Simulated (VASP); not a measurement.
## Ta: relaxation of the atoms with PBE

Ta, a slab with vacuum:

```
Ta
1.0
     3.31879    0.00000    0.00000
     0.00000    3.31879    0.00000
     0.00000    0.00000   24.95637
Ta
7
Direct
  0.50000 0.50000 0.30052
  0.00000 0.00000 0.36702
  0.50000 0.50000 0.43351
  0.00000 0.00000 0.50000
  0.50000 0.50000 0.56649
  0.00000 0.00000 0.63298
  0.50000 0.50000 0.69948
```

```
Program                : VASP 6.6.1
Task                   : relaxation of the atoms
Functional             : PBE
Potentials or basis    : VASP PAW PBE potentials, release 64 (Ta_pv)
Cutoff                 : 520 eV
k mesh                 : 10 × 10 × 1
Occupations            : gaussian, width 0.1 eV
Spin                   : no spin polarisation
Dipole correction      : yes
Further INCAR settings : ALGO = Normal; EDIFF = 1e-06; IBRION = 2; EDIFFG = -0.02; NSW = 80
```

* Energy gained by relaxing: 37.9 meV/atom
* Ionic steps: 12
* Largest force after relaxing: 0.005 eV/Å
* Band gap on the k mesh: zero (an odd number of electrons rules out a gap without spin polarisation)

Forces in eV/Å, atoms in the order of the input:
```
Ta   0.000  0.000  0.004
Ta   0.000  0.000  0.003
Ta   0.000  0.000 -0.005
Ta   0.000  0.000  0.000
Ta   0.000  0.000  0.005
Ta   0.000  0.000 -0.003
Ta   0.000  0.000 -0.004
```

The path:
| step | energy change (eV) | largest force (eV/Å) | pressure (GPa) |
| --- | --- | --- | --- |
| 1 | 0.0000 | 1.2152 | -3.49 |
| 2 | -0.1974 | 0.6342 | -2.56 |
| 3 | -0.2398 | 0.3448 | -1.74 |
| 4 | -0.2404 | 0.3223 | -1.84 |
| 5 | -0.2553 | 0.1432 | -1.65 |
| 6 | -0.2575 | 0.0898 | -1.54 |
| 7 | -0.2595 | 0.0790 | -1.45 |
| 8 | -0.2637 | 0.0488 | -1.19 |
| 9 | -0.2636 | 0.0990 | -0.66 |
| 10 | -0.2651 | 0.0439 | -0.94 |
| 11 | -0.2650 | 0.0616 | -0.82 |
| 12 | -0.2653 | 0.0046 | -0.89 |

Final structure:
```xyz
7
Lattice="3.3188 0.0000 0.0000 0.0000 3.3188 0.0000 0.0000 0.0000 24.9564" Properties=species:S:1:pos:R:3 pbc="T T T"
Ta    1.6594    1.6594    7.6598
Ta    0.0000    0.0000    9.1207
Ta    1.6594    1.6594   10.7858
Ta    0.0000    0.0000   12.4782
Ta    1.6594    1.6594   14.1706
Ta    0.0000    0.0000   15.8356
Ta    1.6594    1.6594   17.2965
```

Levels at points of the mesh, in eV from the Fermi level:
```
           k point  band 34  band 35  band 36  band 37  band 38  band 39  band 40  band 41  band 42  band 43
(0.00, 0.00, 0.00)    -0.03     0.49     0.52     0.52     0.60     0.60     0.63     0.64     0.71     0.71
(0.50, 0.00, 0.00)    -1.04    -1.04    -1.01    -0.04     0.05     0.05     0.09     0.51     1.05     1.56
(0.50, 0.50, 0.00)    -1.42    -1.23    -1.23    -0.59    -0.59     0.51     0.51     2.07     2.07     2.24
```

Run time: 13 min on 2 MPI ranks on Intel(R) Xeon(R) 6975P-C (Granite Rapids), with other jobs on the host, peak memory 0.52 GiB a rank.

Caveat: spin-orbit coupling is left out, which moves the levels of the heavy elements.
